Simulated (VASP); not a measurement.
# Hg (I4_1/amd) in VASP: notebook

Hg is run at these levels: PBE; tasks: single point, relaxation of shape and atoms at fixed volume.

Program: VASP 6.6.1. These are calculated values, not measurements. Logs are shortened: lines on timing, memory, paths and dates and some standing lists are left out, and cuts for length are marked.

**1. The cell of the first run**

The structure is tetragonal, space group I4_1/amd (No. 141). Conventional cell: a = 5.912 Å, b = 5.912 Å, c = 3.148 Å, α = 90.00°, β = 90.00°, γ = 90.00°. Hg (site symmetry -4m2) has 10 Hg at 3.06 to 3.78 Å within 4.0 Å.

**2. Single point, PBE**

The input, INCAR:

```
SYSTEM = Hg
ALGO = Normal
EDIFF = 1E-6
ENCUT = 520
GGA = PE
ISIF = 2
ISMEAR = -1
LASPH = .TRUE.
LCHARG = .TRUE.
LELF = .TRUE.
LREAL = .FALSE.
LVHAR = .TRUE.
LWAVE = .FALSE.
NBANDS = 19
NELM = 80
PREC = Accurate
SIGMA = 0.1
```

The input, KPOINTS:

```
k-points
0
G
  14 14 14
  0 0 0
```

The input, POSCAR:

```
Hg
1.0
   -2.9561338457      2.9561338457      1.5741477283
    2.9561338457     -2.9561338457      1.5741477283
    2.9561338457      2.9561338457     -1.5741477283
Hg
2
Direct
   -0.3750000000     -0.1250000000     -0.2500000000
    0.3750000000      0.1250000000      0.2500000000
```

Potentials or basis: VASP PAW PBE potentials, release 64 (Hg).

Started as:

```sh
cat potpaw_PBE.64/Hg/POTCAR > POTCAR
mpirun -np 1 vasp_std > vasp.out
```

OUTCAR:

```text
SYSTEM = Hg
   EDIFF = 1E-6
   ENCUT = 520
   GGA = PE
   ISIF = 2
   ISMEAR = -1
   LASPH = .TRUE.
   LREAL = .FALSE.
   NELM = 80
   PREC = Accurate

 ion  position               nearest neighbor table
   1  0.625  0.875  0.750-   2 3.06   2 3.06   2 3.06   2 3.06   2 3.78   2 3.78   2 3.78   2 3.78

   2  0.375  0.125  0.250-   1 3.06   1 3.06   1 3.06   1 3.06   1 3.78   1 3.78   1 3.78   1 3.78

  LATTYP: Found a body centered tetragonal cell.
 ALAT       =     5.9122676914
 C/A-ratio  =     0.5325021838

  Lattice vectors:

 A1 = (  -2.9561338457,   2.9561338457,   1.5741477283)
 A2 = (   2.9561338457,  -2.9561338457,   1.5741477283)
 A3 = (   2.9561338457,   2.9561338457,  -1.5741477283)

Analysis of symmetry for initial positions (statically):
=====================================================================
 Subroutine PRICEL returns:
 Original cell was already a primitive cell.

 Routine SETGRP: Setting up the symmetry group for a
 body centered tetragonal supercell.

 Subroutine GETGRP returns: Found 16 space group operations
 (whereof  4 operations were pure point group operations)
 out of a pool of 16 trial point group operations.

The static configuration has the point symmetry C_2h.
 The point group associated with its full space group is D_4h.

Analysis of symmetry for dynamics (positions and initial velocities):
=====================================================================
 Subroutine PRICEL returns:
 Original cell was already a primitive cell.

 Routine SETGRP: Setting up the symmetry group for a
 body centered tetragonal supercell.

 Subroutine GETGRP returns: Found 16 space group operations
 (whereof  4 operations were pure point group operations)
 out of a pool of 16 trial point group operations.

The dynamic configuration has the point symmetry C_2h.
 The point group associated with its full space group is D_4h.

 Subroutine INISYM returns: Found 16 space group operations
 (whereof  4 operations are pure point group operations),
 and found     1 'primitive' translations

----------------------------------------------------------------------------------------

                                     Primitive cell

  volume of cell :      55.0242

  direct lattice vectors                    reciprocal lattice vectors
    -2.956133846  2.956133846  1.574147728     0.000000000  0.169139838  0.317632196
     2.956133846 -2.956133846  1.574147728     0.169139838  0.000000000  0.317632196
     2.956133846  2.956133846 -1.574147728     0.169139838  0.169139838  0.000000000

  length of vectors
     4.467146259  4.467146259  4.467146259     0.359858996  0.359858996  0.239199853

  position of ions in fractional coordinates (direct lattice)
     0.625000000  0.875000000  0.750000000
     0.375000000  0.125000000  0.250000000

  ion indices of the primitive-cell ions
   primitive index   ion index
                 1           1
                 2           2

----------------------------------------------------------------------------------------

 KPOINTS: k-points

Automatic generation of k-mesh.
 Grid dimensions read from file:
 generate k-points for:   14   14   14

 Generating k-lattice:

  Cartesian coordinates                     Fractional coordinates (reciprocal lattice)
     0.000000000  0.012081417  0.022688014     0.071428571  0.000000000 -0.000000000
     0.012081417  0.000000000  0.022688014     0.000000000  0.071428571 -0.000000000
     0.012081417  0.012081417  0.000000000     0.000000000  0.000000000  0.071428571

  Length of vectors
     0.025704214  0.025704214  0.017085704

  Shift w.r.t. Gamma in fractional coordinates (k-lattice)
     0.000000000  0.000000000  0.000000000

 Subroutine IBZKPT returns following result:
 ===========================================

 Found    244 irreducible k-points:

 Following reciprocal coordinates:
            Coordinates               Weight
  0.000000  0.000000  0.000000      1.000000
  0.071429 -0.000000  0.000000      8.000000
  0.142857 -0.000000  0.000000      8.000000
  0.214286  0.000000 -0.000000      8.000000
  0.285714  0.000000 -0.000000      8.000000
  0.357143 -0.000000  0.000000      8.000000
[... 16 lines left out ...]
  0.214286  0.142857  0.000000     16.000000
  0.285714  0.142857  0.000000     16.000000
 [... further k-points ...]
   k-points           NKPTS =    244   k-points in BZ     NKDIM =    244   number of bands    NBANDS=     19
   number of dos      NEDOS =    301   number of ions     NIONS =      2
   total plane-waves  NPLWV =  46656
   dimension x,y,z NGX =    36 NGY =   36 NGZ =   36
   dimension x,y,z NGXF=    72 NGYF=   72 NGZF=   72
   ions per type =               2
   NGX,Y,Z   is equivalent  to a cutoff of  13.40, 13.40, 13.40 a.u.
   NGXF,Y,Z  is equivalent  to a cutoff of  26.79, 26.79, 26.79 a.u.
 SYSTEM =  Hg
   PREC   = accura    normal or accurate (medium, high low for compatibility)
   ISTART =      0    job   : 0-new  1-cont  2-samecut
   ICHARG =      2    charge: 1-file 2-atom 10-const
   ISPIN  =      1    spin polarized calculation?
   LNONCOLLINEAR =      F non collinear calculations
   LSORBIT =      F    spin-orbit coupling
   LASPH  =      T    aspherical Exc in radial PAW
   ENCUT  =  520.0 eV  38.22 Ry    6.18 a.u.   8.31  8.31  8.31*2*pi/ulx,y,z
   NELM   =     80;   NELMIN=  2; NELMDL= -5     # of ELM steps
   EDIFF  = 0.1E-05   stopping-criterion for ELM
   LREAL  =      F    real-space projection
   EDIFFG = 0.1E-04   stopping-criterion for IOM
   NSW    =      0    number of steps for IOM
   IBRION =     -1    ionic relax: 0-MD 1-quasi-New 2-CG
   NFREE  =      0    steps in history (QN), initial steepest desc. (CG)
   ISIF   =      2    stress and relaxation
   ISYM   =      2    0-nonsym 1-usesym 2-fastsym
   POTIM  = 0.5000    time-step for ionic-motion
   TEBEG  =    0.0;   TEEND  =   0.0 temperature during run
   PSTRESS=    0.0 pullay stress
   NELECT =      24.0000    total number of electrons
   NUPDOWN=      -1.0000    fix difference up-down
   EMIN   =  10.00;   EMAX   =-10.00  energy-range for DOS
   EFERMI =   0.00;   METHOD = LEGACY
   ISMEAR =    -1;   SIGMA  =   0.10  broadening in eV -4-tet -1-fermi 0-gaus
   EFERMI_NEDOS =   21; number of points for ismear=-14 and -15
   IALGO  =     38    algorithm
   IMIX   =      4    mixing-type and parameters
     AMIX     =   0.40;   BMIX     =  1.00
     AMIX_MAG =   1.60;   BMIX_MAG =  1.00
  volume/ion in A,a.u.               =      27.51       185.66
  Fermi-wavevector in a.u.,A,eV,Ry     =   1.241540  2.346170 20.972311  1.541421
  Thomas-Fermi vector in A             =   2.375933
   LORBIT       =      0    0 simple, 1 ext, 2 COOP (PROOUT), +10 PAW based schemes
   GGA     = PE    functional components
   LHFCALC =     F    Hartree Fock is set to
   AEXX    =    0.0000 exact exchange contribution
   IVDW    =     0    specifies the selected vdW correction
   LEPSILON=     F    determine dielectric tensor
   LRPA    =     F    only Hartree local field effects (RPA)
 non-spin polarized calculation
  energy-cutoff  :      520.00
  volume of cell :       55.02
 maximum number of plane-waves:      1517
 NGX is ok and might be reduce to    36

 number of electron      23.9999999 magnetization

 Free energy of the ion-electron system (eV)
  ---------------------------------------------------
  ext. energy  EPLUGINS =         0.00000000
  ---------------------------------------------------
  free energy    TOTEN  =        -0.33494578 eV

  energy without entropy =       -0.31620292  energy(sigma->0) =       -0.32557435

 E-fermi :   1.7778     XC(G=0):  -9.9774

 val. band max:        1.7765976577   @ k =   0.2143   0.0000  -0.0000
 cond. band min:       1.7895472125   @ k =   0.2857   0.2143   0.1429
 fundamental gap:      0.0129495548
 Fermi energy:         1.7778168466

 k-point     1 :       0.0000    0.0000    0.0000
  band No.  band energies     occupation
      1      -6.3659      2.00000
      2      -5.8473      2.00000
      3      -5.7273      2.00000
      4      -5.6137      2.00000
      5      -5.5182      2.00000
      6      -4.4993      2.00000
[... 11 lines left out ...]
     18      14.6069      0.00000
     19      14.6397      0.00000

 k-point     2 :       0.0714   -0.0000    0.0000
  band No.  band energies     occupation
      1      -6.2519      2.00000
      2      -5.8374      2.00000
      3      -5.7007      2.00000
      4      -5.5359      2.00000
      5      -5.4749      2.00000
      6      -4.5855      2.00000
[... 11 lines left out ...]
     18      13.4263      0.00000
     19      13.6089      0.00000

 k-point     3 :       0.1429   -0.0000    0.0000
  band No.  band energies     occupation
      1      -5.9521      2.00000
      2      -5.7913      2.00000
      3      -5.6259      2.00000
      4      -5.3414      2.00000
      5      -5.3203      2.00000
      6      -4.7411      2.00000
[... 11 lines left out ...]
     18      11.9268      0.00000
     19      12.5995      0.00000

 k-point     4 :       0.2143    0.0000   -0.0000
  band No.  band energies     occupation
      1      -5.7580      2.00000
      2      -5.6209      2.00000
      3      -5.5209      2.00000
      4      -5.0794      2.00000
      5      -4.9815      2.00000
      6      -4.9190      2.00000
[... 11 lines left out ...]
     18      11.0465      0.00000
     19      11.8758      0.00000

 k-point     5 :       0.2857    0.0000   -0.0000
  band No.  band energies     occupation
      1      -5.6857      2.00000
      2      -5.5402      2.00000
      3      -5.4337      2.00000
      4      -5.0529      2.00000
      5      -5.0262      2.00000
      6      -4.7491      2.00000
[... 11 lines left out ...]
     18      10.6961      0.00000
     19      11.4498      0.00000

 k-point     6 :       0.3571   -0.0000    0.0000
  band No.  band energies     occupation
      1      -5.6556      2.00000
      2      -5.5195      2.00000
      3      -5.4500      2.00000
      4      -5.1998      2.00000
      5      -5.0477      2.00000
      6      -4.7707      2.00000
[... 11 lines left out ...]
     18      10.4416      0.00000
     19      12.4882      0.00000

 k-point     7 :       0.4286    0.0000   -0.0000
  band No.  band energies     occupation
      1      -5.6543      2.00000
      2      -5.5171      2.00000
      3      -5.4824      2.00000
      4      -5.3599      2.00000
      5      -4.9639      2.00000
      6      -4.8337      2.00000
[... 11 lines left out ...]
     18      11.5333      0.00000
     19      13.0680      0.00000

 k-point     8 :       0.5000    0.0000   -0.0000
  band No.  band energies     occupation
      1      -5.6479      2.00000
      2      -5.5461      2.00000
      3      -5.4625      2.00000
      4      -5.4319      2.00000
      5      -4.9203      2.00000
      6      -4.8567      2.00000
[... 256 lines left out ...]
 k-point    20 :      -0.1429    0.0714   -0.0000
  band No.  band energies     occupation
      1      -6.1574      2.00000
      2      -5.8063      2.00000
      3      -5.6620      2.00000
      4      -5.5464      2.00000
      5      -5.4852      2.00000
      6      -4.5778      2.00000
[... 11 lines left out ...]
     18      13.0470      0.00000
     19      13.4421      0.00000

 k-point    21 :      -0.0714    0.0714    0.0000
  band No.  band energies     occupation
      1      -6.3173      2.00000
      2      -5.8324      2.00000
      3      -5.7072      2.00000
      4      -5.6183      2.00000
      5      -5.5221      2.00000
      6      -4.5073      2.00000
[... 11 lines left out ...]
     18      14.4133      0.00000
     19      14.4350      0.00000

 k-point    22 :       0.1429    0.1429    0.0000
  band No.  band energies     occupation
      1      -5.7183      2.00000
      2      -5.5528      2.00000
      3      -5.4485      2.00000
      4      -5.0587      2.00000
      5      -4.9547      2.00000
      6      -4.8120      2.00000
[... 11 lines left out ...]
     18      10.8985      0.00000
     19      11.1232      0.00000

 k-point    23 :       0.2143    0.1429    0.0000
  band No.  band energies     occupation
      1      -5.7055      2.00000
      2      -5.5701      2.00000
      3      -5.3601      2.00000
      4      -5.0788      2.00000
      5      -4.9853      2.00000
      6      -4.8853      2.00000
[... 11 lines left out ...]
     18      10.2711      0.00000
     19      11.8689      0.00000

 k-point    24 :       0.2857    0.1429    0.0000
  band No.  band energies     occupation
      1      -5.7188      2.00000
      2      -5.6188      2.00000
      3      -5.3056      2.00000
      4      -5.1656      2.00000
      5      -5.0024      2.00000
      6      -4.9298      2.00000
[... 11 lines left out ...]
     18      10.5741      0.00000
     19      12.9847      0.00000

 [... further k-points ...]

------------------------ aborting loop because EDIFF is reached ----------------------------------------

  FORCE on cell =-STRESS in cart. coord.  units (eV):
  Direction    XX          YY          ZZ          XY          YZ          ZX
  --------------------------------------------------------------------------------------
  -------------------------------------------------------------------------------------
  Total        0.4086338      0.4086338      0.4101471      0.0000000     -0.0000000      0.0000000
  in kB       11.8984734     11.8984734     11.9425351      0.0000000     -0.0000000      0.0000000
  external PRESSURE =      11.9131606 kB  Pullay stress =       0.0000000 kB

 VOLUME and BASIS-vectors are now :
 -----------------------------------------------------------------------------
  energy-cutoff  :      520.00
  volume of cell :       55.02
      direct lattice vectors                 reciprocal lattice vectors
    -2.956133846  2.956133846  1.574147728     0.000000000  0.169139838  0.317632196
     2.956133846 -2.956133846  1.574147728     0.169139838  0.000000000  0.317632196
     2.956133846  2.956133846 -1.574147728     0.169139838  0.169139838  0.000000000

 POSITION                                       TOTAL-FORCE (eV/Angst)
 -----------------------------------------------------------------------------------
      2.95613      1.47807      1.18061         0.000000     -0.000000      0.000000
      0.00000      1.47807      0.39354        -0.000000      0.000000     -0.000000
 -----------------------------------------------------------------------------------
    total drift:                               -0.000000     -0.000000      0.000000

  FREE ENERGIE OF THE ION-ELECTRON SYSTEM (eV)
  ---------------------------------------------------
  free  energy   TOTEN  =        -0.3349457848 eV

  energy  without entropy=       -0.3162029160  energy(sigma->0) =       -0.32557435
```

Run time: 3.6 min. Hardware: 1 thread of AMD EPYC 9R14 (Zen 4), shared host; peak memory 0.32 GiB.

Results:

```
Free energy            : -0.3349 eV
Pressure               : 1.2 GPa
Band gap on the k mesh : zero (bands 12 and 13 overlap by 3.42 eV)
```

Levels at points of the mesh, in eV from the Fermi level:
```csv
k point,band 8,band 9,band 10,band 11,band 12,band 13,band 14,band 15,band 16,band 17
"(0.00, 0.00, 0.00)",-6.25,-6.25,-5.89,-5.49,0.96,1.86,1.86,7.57,10.64,10.64
"(0.50, 0.00, 0.00)",-6.01,-5.92,-5.70,-2.21,-1.60,2.19,2.38,3.27,7.15,7.32
"(0.50, 0.50, 0.00)",-6.27,-6.04,-6.04,-5.23,-5.23,5.42,5.42,5.90,5.90,10.81
"(0.50, 0.50, 0.50)",-6.24,-6.21,-6.21,-2.72,-2.72,-1.50,-1.50,10.36,10.36,14.72
```

Caveat: spin-orbit coupling is left out, which moves the levels of the heavy elements.

**3. Single point, PBE (27.51 Å³/atom)**

The input, INCAR:

```
PREC = Accurate
ENCUT = 520
EDIFF = 1E-7
ISMEAR = -1
SIGMA = 0.1
LREAL = False
LASPH = True
NELM = 80
ALGO = Normal
ISIF = 2
LWAVE = False
LCHARG = False
GGA = PE
NBANDS = 19
```

The input, KPOINTS:

```
regular mesh
0
Gamma
  14 14 14
```

POSCAR is that of step 2.

Potentials or basis: VASP PAW PBE potentials, release 64 (Hg).

Started as:

```sh
cat potpaw_PBE.64/Hg/POTCAR > POTCAR
mpirun -np 1 vasp_std > vasp.out
```

Run time: 3.5 min. Hardware: 1 thread of AMD EPYC 9R14 (Zen 4), shared host; peak memory 0.32 GiB.

It converged, with:

```
Free energy            : -0.3349 eV
Pressure               : 1.2 GPa
Band gap on the k mesh : zero (bands 12 and 13 overlap by 3.42 eV)
```

Levels at points of the mesh, in eV from the Fermi level:
```
           k point  band 8  band 9  band 10  band 11  band 12  band 13  band 14  band 15  band 16  band 17
(0.00, 0.00, 0.00)   -6.25   -6.25    -5.89    -5.49     0.96     1.86     1.86     7.57    10.64    10.64
(0.50, 0.00, 0.00)   -6.01   -5.92    -5.70    -2.21    -1.60     2.19     2.38     3.27     7.15     7.32
(0.50, 0.50, 0.00)   -6.27   -6.04    -6.04    -5.23    -5.23     5.42     5.42     5.90     5.90    10.81
(0.50, 0.50, 0.50)   -6.24   -6.21    -6.21    -2.72    -2.72    -1.50    -1.50    10.36    10.36    14.72
```

Caveat: spin-orbit coupling is left out, which moves the levels of the heavy elements.

[end of part 1 of 2]

The gap in the log of VASP goes by the Fermi energy; the results here count the filled bands.